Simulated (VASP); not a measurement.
# Te2HPt in VASP: relaxation of the atoms with PBE+D3(BJ)

Aim: the relaxation of the atoms of Te2HPt with PBE+D3(BJ).

Program: VASP 6.6.1. These are calculated values, not measurements. Logs are shortened: lines on timing, memory, paths and dates and some standing lists are left out, and cuts for length are marked.

### 1 The cell of the first run

The cell holds a slab with vacuum, 4 atoms: a = 3.832 Å, b = 3.832 Å, c = 18.646 Å, α = 90.00°, β = 90.00°, γ = 120.00°.

### 2 Relaxation of the atoms, PBE+D3(BJ), collinear spin

INCAR

```
PREC = Accurate ; ENCUT = 450
EDIFF = 1E-7 ; ISMEAR = 0
SIGMA = 0.1 ; LREAL = F
LASPH = T ; NELM = 200
ALGO = Normal ; ISIF = 2
LWAVE = F ; LCHARG = F
ISPIN = 2 ; MAGMOM = 0 0 0 1
LORBIT = 11 ; LMAXMIX = 4
LDIPOL = T ; IDIPOL = 3
DIPOL = 0.5 0.5 0.314 ; GGA = PE
IVDW = 12 ; IBRION = 2
NSW = 50 ; EDIFFG = -0.025
GGA_COMPAT = F ; NELMIN = 4
NELMDL = -8
```

KPOINTS

```
Automatic mesh
0
Gamma
  9 9 1
```

POSCAR

```
Te2HPt
1.0
    3.8321013442      0.0000000000      0.0000000000
   -1.9160506721      3.3186971139      0.0000000000
    0.0000000000      0.0000000000     18.6456177440
Pt Te H
1 2 1
Selective dynamics
Direct
    0.0000000000      0.0000000000      0.2988803562  F F F
    0.3333333333      0.6666666667      0.3832330922  T T T
    0.3333333333      0.6666666667      0.2145276201  F F F
    0.6666666667      1.3333333333      0.3580365783  F F T
```

Potentials or basis: VASP PAW PBE potentials, release 64 (Pt, Te, H).

Run with:

```console
cat potpaw_PBE.64/Pt/POTCAR potpaw_PBE.64/Te/POTCAR potpaw_PBE.64/H/POTCAR > POTCAR
mpirun -np 1 vasp_std > vasp.out
```

OUTCAR:

```text
PREC = Accurate
   ENCUT = 450
   EDIFF = 1E-7
   ISMEAR = 0
   LREAL = F
   LASPH = T
   NELM = 200
   ISIF = 2
   ISPIN = 2
   LORBIT = 11
   GGA = PE
   IVDW = 12
   IBRION = 2
   NSW = 50
   EDIFFG = -0.025
   NELMIN = 4
   NELMDL = -8
 IVDW          = 12

 ion  position               nearest neighbor table
   1  0.000  0.000  0.299-   2 2.71   2 2.71   2 2.71   3 2.71   3 2.71   3 2.71
   2  0.333  0.667  0.383-   4 2.26   4 2.26   4 2.26   1 2.71   1 2.71   1 2.71   3 3.15
   3  0.333  0.667  0.215-   1 2.71   1 2.71   1 2.71   2 3.15
   4  0.667  0.333  0.358-   2 2.26   2 2.26   2 2.26

  LATTYP: Found a hexagonal cell.
 ALAT       =     3.8321013442
 C/A-ratio  =     4.8656379540

  Lattice vectors:

 A1 = (   3.8321013442,   0.0000000000,   0.0000000000)
 A2 = (  -1.9160506721,   3.3186971139,   0.0000000000)
 A3 = (   0.0000000000,   0.0000000000,  18.6456177440)

Analysis of symmetry for initial positions (statically):
=====================================================================
 Subroutine PRICEL returns:
 Original cell was already a primitive cell.

 Routine SETGRP: Setting up the symmetry group for a
 hexagonal supercell.

 Subroutine GETGRP returns: Found  6 space group operations
 (whereof  6 operations were pure point group operations)
 out of a pool of 24 trial point group operations.

The static configuration has the point symmetry C_3v.

Analysis of symmetry for dynamics (positions and initial velocities):
=====================================================================
 Subroutine PRICEL returns:
 Original cell was already a primitive cell.

 Routine SETGRP: Setting up the symmetry group for a
 hexagonal supercell.

 Subroutine GETGRP returns: Found  6 space group operations
 (whereof  6 operations were pure point group operations)
 out of a pool of 24 trial point group operations.

The dynamic configuration has the point symmetry C_3v.

Analysis of constrained symmetry for selective dynamics:
=====================================================================
 Subroutine PRICEL returns:
 Original cell was already a primitive cell.

 Routine SETGRP: Setting up the symmetry group for a
 hexagonal supercell.

 Subroutine GETGRP returns: Found  6 space group operations
 (whereof  6 operations were pure point group operations)
 out of a pool of 24 trial point group operations.

The constrained configuration has the point symmetry C_3v.

Analysis of structural, dynamic, and magnetic symmetry:
=====================================================================
 Subroutine PRICEL returns:
 Original cell was already a primitive cell.

 Routine SETGRP: Setting up the symmetry group for a
 hexagonal supercell.

 Subroutine GETGRP returns: Found  6 space group operations
 (whereof  6 operations were pure point group operations)
 out of a pool of 24 trial point group operations.

The overall configuration has the point symmetry C_3v.

 Subroutine INISYM returns: Found  6 space group operations
 (whereof  6 operations are pure point group operations),
 and found     1 'primitive' translations

----------------------------------------------------------------------------------------

                                     Primitive cell

  volume of cell :     237.1272

  direct lattice vectors                    reciprocal lattice vectors
     3.832101344  0.000000000  0.000000000     0.260953433  0.150661535  0.000000000
    -1.916050672  3.318697114  0.000000000     0.000000000  0.301323069  0.000000000
     0.000000000  0.000000000 18.645617744     0.000000000  0.000000000  0.053631905

  length of vectors
     3.832101344  3.832101344 18.645617744     0.301323069  0.301323069  0.053631905

  position of ions in fractional coordinates (direct lattice)
     0.000000000  0.000000000  0.298880356
     0.333333333  0.666666667  0.383233092
     0.333333333  0.666666667  0.214527620
     0.666666667  0.333333333  0.358036578

  ion indices of the primitive-cell ions
   primitive index   ion index
                 1           1
                 2           2
                 3           3
                 4           4

----------------------------------------------------------------------------------------

 KPOINTS: Automatic mesh

Automatic generation of k-mesh.
 Grid dimensions read from file:
 generate k-points for:    9    9    1

 Generating k-lattice:

  Cartesian coordinates                     Fractional coordinates (reciprocal lattice)
     0.028994826  0.016740171  0.000000000     0.111111111 -0.000000000  0.000000000
     0.000000000  0.033480341  0.000000000     0.000000000  0.111111111  0.000000000
     0.000000000  0.000000000  0.053631905     0.000000000  0.000000000  1.000000000

  Length of vectors
     0.033480341  0.033480341  0.053631905

  Shift w.r.t. Gamma in fractional coordinates (k-lattice)
     0.000000000  0.000000000  0.000000000

 Subroutine IBZKPT returns following result:
 ===========================================

 Found     12 irreducible k-points:

 Following reciprocal coordinates:
            Coordinates               Weight
  0.000000  0.000000  0.000000      1.000000
  0.111111  0.000000  0.000000      6.000000
  0.222222  0.000000  0.000000      6.000000
  0.333333 -0.000000  0.000000      6.000000
  0.444444  0.000000  0.000000      6.000000
  0.111111  0.111111  0.000000      6.000000
  0.222222  0.111111  0.000000     12.000000
  0.333333  0.111111  0.000000     12.000000
  0.444444  0.111111  0.000000      6.000000
  0.222222  0.222222  0.000000      6.000000
  0.333333  0.222222  0.000000     12.000000
  0.333333  0.333333  0.000000      2.000000
   k-points           NKPTS =     12   k-points in BZ     NKDIM =     12   number of bands    NBANDS=     16
   number of dos      NEDOS =    301   number of ions     NIONS =      4
   total plane-waves  NPLWV = 109760
   dimension x,y,z NGX =    28 NGY =   28 NGZ =  140
   dimension x,y,z NGXF=    56 NGYF=   56 NGZF=  280
   ions per type =               1   2   1
   NGX,Y,Z   is equivalent  to a cutoff of  12.15, 12.15, 12.48 a.u.
   NGXF,Y,Z  is equivalent  to a cutoff of  24.29, 24.29, 24.97 a.u.
 SYSTEM =  unknown system
   PREC   = accura    normal or accurate (medium, high low for compatibility)
   ISTART =      0    job   : 0-new  1-cont  2-samecut
   ICHARG =      2    charge: 1-file 2-atom 10-const
   ISPIN  =      2    spin polarized calculation?
   LNONCOLLINEAR =      F non collinear calculations
   LSORBIT =      F    spin-orbit coupling
   LASPH  =      T    aspherical Exc in radial PAW
   ENCUT  =  450.0 eV  33.07 Ry    5.75 a.u.   6.63  6.63 32.25*2*pi/ulx,y,z
   NELM   =    200;   NELMIN=  4; NELMDL= -8     # of ELM steps
   EDIFF  = 0.1E-06   stopping-criterion for ELM
   LREAL  =      F    real-space projection
   EDIFFG = -.3E-01   stopping-criterion for IOM
   NSW    =     50    number of steps for IOM
   IBRION =      2    ionic relax: 0-MD 1-quasi-New 2-CG
   NFREE  =      1    steps in history (QN), initial steepest desc. (CG)
   ISIF   =      2    stress and relaxation
   ISYM   =      2    0-nonsym 1-usesym 2-fastsym
   POTIM  = 0.5000    time-step for ionic-motion
   TEBEG  =    0.0;   TEEND  =   0.0 temperature during run
   PSTRESS=    0.0 pullay stress
   NELECT =      23.0000    total number of electrons
   NUPDOWN=      -1.0000    fix difference up-down
   EMIN   =  10.00;   EMAX   =-10.00  energy-range for DOS
   EFERMI =   0.00;   METHOD = LEGACY
   ISMEAR =     0;   SIGMA  =   0.10  broadening in eV -4-tet -1-fermi 0-gaus
   EFERMI_NEDOS =   21; number of points for ismear=-14 and -15
   IALGO  =     38    algorithm
   IMIX   =      4    mixing-type and parameters
     AMIX     =   0.40;   BMIX     =  1.00
     AMIX_MAG =   1.60;   BMIX_MAG =  1.00
  volume/ion in A,a.u.               =      59.28       400.05
  Fermi-wavevector in a.u.,A,eV,Ry     =   0.752183  1.421420  7.697899  0.565780
  Thomas-Fermi vector in A             =   1.849336
   LORBIT       =     11    0 simple, 1 ext, 2 COOP (PROOUT), +10 PAW based schemes
   GGA     = PE    functional components
   LHFCALC =     F    Hartree Fock is set to
   AEXX    =    0.0000 exact exchange contribution
   IVDW    =    12    specifies the selected vdW correction
   LEPSILON=     F    determine dielectric tensor
   LRPA    =     F    only Hartree local field effects (RPA)
 conjugate gradient relaxation of ions
 spin polarized calculation
 Gauss-broadening in eV      SIGMA  =   0.10
  energy-cutoff  :      450.00
  volume of cell :      237.13
 maximum number of plane-waves:      5177
 NGX is ok and might be reduce to    28
   NGX = 13   NGY = 13   NGZ = 65

--------------------------------------- Ionic step        1  -------------------------------------------

 number of electron      23.0000002 magnetization      -0.0000019

 number of electron      23.0000002 magnetization       0.0000019

 Free energy of the ion-electron system (eV)
  ---------------------------------------------------
  ext. energy  EPLUGINS =         0.00000000
  ---------------------------------------------------
  free energy    TOTEN  =       -14.22218770 eV

  energy without entropy =      -14.21320830  energy(sigma->0) =      -14.21769800

 E-fermi :   0.0028     XC(G=0):  -4.1306

 val. band max:       -0.2374044590   @ k =   0.2222   0.1111   0.0000
 cond. band min:       0.0581368790   @ k =   0.3333   0.1111   0.0000
 fundamental gap:      0.2955413381
 Fermi energy:         0.0028352800

 spin component 1

 k-point     1 :       0.0000    0.0000    0.0000
  band No.  band energies     occupation
      1     -14.3173      1.00000
      2     -12.2481      1.00000
      3      -6.4151      1.00000
      4      -4.9941      1.00000
      5      -4.9941      1.00000
      6      -4.3720      1.00000
[... 8 lines left out ...]
     15       3.0623      0.00000
     16       3.7495      0.00000
[... 561 lines left out ...]
  FREE ENERGIE OF THE ION-ELECTRON SYSTEM (eV)
  ---------------------------------------------------
  free  energy   TOTEN  =       -15.5190935158 eV

  energy  without entropy=      -15.5100201203  energy(sigma->0) =      -15.51455682

 vacuum level on the upper side and lower side of the slab       (xc-potential included)        -0.109        -0.019

[... ionic steps 4 to 13 ...]

--------------------------------------- Ionic step       14  -------------------------------------------

 number of electron      23.0000003 magnetization      -0.0000000

 number of electron      23.0000003 magnetization       0.0000001

------------------------ aborting loop because EDIFF is reached ----------------------------------------

 Edisp (eV)   -1.20450
[... 73 lines left out ...]
  FREE ENERGIE OF THE ION-ELECTRON SYSTEM (eV)
  ---------------------------------------------------
  free  energy   TOTEN  =       -15.9260220771 eV

  energy  without entropy=      -15.8972110932  energy(sigma->0) =      -15.91161659

 dipolmoment           0.000000      0.000000     -0.003046 electrons x Angstroem

--------------------------------------- Ionic step       16  -------------------------------------------

 number of electron      23.0000003 magnetization       0.0000000

 number of electron      23.0000003 magnetization      -0.0000000

 dipolmoment           0.000000      0.000000      0.017183 electrons x Angstroem

 Free energy of the ion-electron system (eV)
  ---------------------------------------------------
  ext. energy  EPLUGINS =         0.00000000
  ---------------------------------------------------
  free energy    TOTEN  =       -14.90503278 eV

  energy without entropy =      -14.88142548  energy(sigma->0) =      -14.89322913

 E-fermi :  -0.6004     XC(G=0):  -4.1719

 val. band max:       -0.6166760857   @ k =   0.1111   0.1111   0.0000
 cond. band min:      -0.5566197962   @ k =   0.3333  -0.0000   0.0000
 fundamental gap:      0.0600562895
 Fermi energy:        -0.6004307998

 spin component 1

 k-point     1 :       0.0000    0.0000    0.0000
  band No.  band energies     occupation
      1     -13.8600      1.00000
      2     -12.3502      1.00000
      3      -6.5279      1.00000
      4      -4.7699      1.00000
      5      -4.7699      1.00000
      6      -4.2897      1.00000
[... 8 lines left out ...]
     15       3.0531      0.00000
     16       3.6735      0.00000
[... 425 lines left out ...]
      2     -11.3368      1.00000
      3      -6.5008      1.00000
      4      -6.2231      1.00000
      5      -5.3545      1.00000
      6      -4.8350      1.00000
[... 8 lines left out ...]
     15       2.6746      0.00000
     16       5.2138      0.00000

------------------------ aborting loop because EDIFF is reached ----------------------------------------

 vacuum level on the upper side and lower side of the slab       (xc-potential included)         0.118        -0.120

 Edisp (eV)   -1.20162

 E8    (eV) :    -0.5619

  FORCE on cell =-STRESS in cart. coord.  units (eV):
  Direction    XX          YY          ZZ          XY          YZ          ZX
  --------------------------------------------------------------------------------------
  -------------------------------------------------------------------------------------
  Total      -2.57554    -2.57554     0.20098    -0.00000     0.00000     0.00000
  in kB     -17.40195   -17.40195     1.35795    -0.00000     0.00000     0.00000
  external pressure =      -11.15 kB  Pullay stress =        0.00 kB
[... 19 lines left out ...]
  FREE ENERGIE OF THE ION-ELECTRON SYSTEM (eV)
  ---------------------------------------------------
  free  energy   TOTEN  =       -16.1066518654 eV

  energy  without entropy=      -16.0830445639  energy(sigma->0) =      -16.09484821

 reached required accuracy - stopping structural energy minimisation

 vacuum level on the upper side and lower side of the slab         4.236         3.992

 total charge

# of ion       s       p       d       tot
------------------------------------------
    1        0.653   0.543   8.124   9.320
    2        1.428   1.705   0.087   3.220
    3        1.398   1.838   0.060   3.296
    4        0.439   0.006   0.000   0.446
--------------------------------------------------
tot          3.918   4.091   8.271  16.281

 magnetization (x)

# of ion       s       p       d       tot
------------------------------------------
    1        0.000   0.000   0.000   0.000
    2        0.000   0.000  -0.000   0.000
    3       -0.000   0.000   0.000   0.000
    4       -0.000  -0.000   0.000  -0.000
--------------------------------------------------
tot          0.000   0.000   0.000   0.000
```

Run time: 49 min. Hardware: 1 thread of Intel Xeon 8259CL, shared host; peak memory 0.46 GiB.

Results:

```
Free energy                                           : -16.1067 eV
Energy gained by relaxing                             : 166.1 meV/atom
Ionic steps                                           : 16
Net moment                                            : 0.00 μB per cell
Valence electrons inside the program's atomic spheres : Pt 9.32; Te 3.22, 3.30; H 0.45
Dispersion energy per atom                            : -0.300 eV
```

Step by step:
```tsv
step	energy change (eV)	largest force on free atoms (eV/Å)	pressure (GPa)
1	0.0000	1.0090	1.25
2	-0.0420	0.6438	0.81
3	-0.0769	0.1429	-0.09
4	-0.0771	0.1456	-0.04
5	-0.0771	0.1467	-0.02
6	-0.0787	0.1546	-0.02
7	-0.0839	0.1790	-0.02
8	-0.0966	0.2302	-0.02
9	-0.1321	0.3398	-0.05
10	-0.2438	0.5380	-0.16
11	-0.5358	0.5589	-0.57
12	-0.3682	0.8751	-1.40
13	-0.6634	0.0979	-0.97
14	-0.6633	0.1383	-1.00
15	-0.4838	1.1947	-2.22
16	-0.6644	0.0034	-1.11
```

Final structure:
```
CELL_PARAMETERS angstrom
3.83210 0.00000 0.00000
-1.91605 3.31870 0.00000
0.00000 0.00000 18.64562
ATOMIC_POSITIONS crystal
Pt 0.00000 0.00000 0.29888
Te 0.33333 0.66667 0.38798
Te 0.33333 0.66667 0.21453
H 0.66667 0.33333 0.43326
```

Levels at points of the mesh, in eV from the Fermi level:
Spin up:
| k point | band 9 | band 10 | band 11 | band 12 | band 13 | band 14 | band 15 | band 16 |
| --- | --- | --- | --- | --- | --- | --- | --- | --- |
| (0.00, 0.00, 0.00) | -1.69 | 1.06 | 1.06 | 1.23 | 1.44 | 1.44 | 3.65 | 4.27 |
Spin down:
```csv
k point,band 8,band 9,band 10,band 11,band 12,band 13,band 14,band 15,band 16
"(0.00, 0.00, 0.00)",-2.78,-1.69,1.06,1.06,1.23,1.44,1.44,3.65,4.27
```

Caveat: spin-orbit coupling is left out, which moves the levels of the heavy elements.
